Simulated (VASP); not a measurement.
A run of VASP 6.6.1 is set up as follows.

File INCAR:

```
SYSTEM = Cr2O3
  PREC = Accurate
  ENCUT = 600
  EDIFF = 1E-6
  ISMEAR = -1
  SIGMA = 0.1
  LREAL = .FALSE.
  LASPH = .TRUE.
  NELM = 200
  ALGO = Normal
  ISIF = 2
  LWAVE = .FALSE.
  LCHARG = .FALSE.
  ISPIN = 2
  MAGMOM = 3 3 3 3 0 0 0 0 0 0
  LORBIT = 11
  LMAXMIX = 4
  LDAU = .TRUE.
  LDAUTYPE = 2
  LDAUL = 2 -1
  LDAUU = 3.7 0
  LDAUJ = 0 0
  LDAUPRINT = 1
  GGA = PE
  NBANDS = 57
  GGA_COMPAT = .FALSE.
```

KPOINTS

```
Automatic mesh
0
G
  4 4 4
  0 0 0
```

File POSCAR:

```
Cr2O3
1.0
    2.4785004500      1.4309629000      4.5307700000
   -2.4785004500      1.4309629000      4.5307700000
    0.0000000000     -2.8619258000      4.5307700000
Cr O
4 6
Direct
    0.8474800000      0.8474800000      0.8474800000
    0.6525200000      0.6525200000      0.6525200000
    0.1525200000      0.1525200000      0.1525200000
    0.3474800000      0.3474800000      0.3474800000
    0.0558000000      0.4442000000      0.7500000000
    0.7500000000      0.0558000000      0.4442000000
    0.4442000000      0.7500000000      0.0558000000
    0.9442000000      0.5558000000      0.2500000000
    0.2500000000      0.9442000000      0.5558000000
    0.5558000000      0.2500000000      0.9442000000
```

Potentials or basis: VASP PAW PBE potentials, release 64 (Cr_pv, O).

The run is started by

```sh
$ cat potpaw_PBE.64/Cr_pv/POTCAR potpaw_PBE.64/O/POTCAR > POTCAR
$ mpirun -np 1 vasp_std > vasp.out
```

(1) Predict the pressure.

(2) Predict the site moments.

(3) Predict the band gap on the k mesh.

(4) Estimate the largest force.

Results:

(1) 15.6 GPa.

(2) Cr +2.97; O -0.04 μB.

(3) 2.87 eV (least direct gap 2.94 eV).

(4) 0.586 eV/Å.

Caveat: the cell stands under pressure; the run started ferromagnetic, and an antiferromagnetic order may lie lower in energy.

The PBE+U single point behind this (10 atoms in its input) took 9.4 min on one MPI rank of Intel Xeon 8259CL. The host was shared with other jobs.
